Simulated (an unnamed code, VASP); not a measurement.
# Ru: VASP beside the unnamed code

```
Ru
1.0
     2.92226    0.00000    0.00000
    -1.46113    2.53075    0.00000
     0.00000    0.00000    4.62445
Ru
2
Direct
  0.33333 0.66667 0.25000
  0.66667 0.33333 0.75000
```

Change from the starting cell: strain +0.080 along x and y, +0.080 along z, atoms carried along.

Alike in both runs: task single point; functional r2SCAN; k mesh 24 × 24 × 12; occupations gaussian, width 0.15 eV; no spin polarisation.

```csv
,VASP,unnamed code
version,VASP 6.6.1,unnamed code
potentials or method,"VASP PAW PBE potentials, release 64 (Ru_pv)","scalar-relativistic, plane waves, PAW"
plane-wave cutoff (eV),520,500
valence electrons in the cell,28,32
```

|  | VASP | unnamed code | unnamed code less VASP |
| --- | --- | --- | --- |
| gap on the k mesh at the Fermi level (eV) | none | none | - |
| pressure (GPa) | -44.3 | -44.6 | -0.34 |
| traceless stress, the component that is largest in VASP (GPa) | -2.61 | -2.65 | -0.039 |

VASP's potentials were made for PBE, not for r2SCAN. A gap of «none» marks a metal or a gap that the smearing closes. Both programs put the cell under strong tension, so it lies far from rest at this level. VASP's potentials hold 28 valence electrons a cell and the unnamed code's 32, so a difference there can come from the potentials and not from the codes.

Noted on VASP's run: the cell as given lies far from equilibrium.

Cost of the runs:

|  | VASP | unnamed code |
| --- | --- | --- |
| wall time | not given | 42 s |
| run on | 1 core | 1 thread |
| processor | Intel Xeon 6975P-C (Granite Rapids) | Intel Xeon Platinum 8259CL (Skylake/Cascade Lake) |
| launch command | `mpirun -np 1 vasp_std > vasp.out` | `dft run input.yaml --threads 1 --pin off --max-ram 2560MiB --backend cpu --events-out ev --progress --plain --runs-dir out` |

Each run was timed once on a shared host, so it is rough. A run may also have computed things that aren't shown. The unnamed code was a development build.
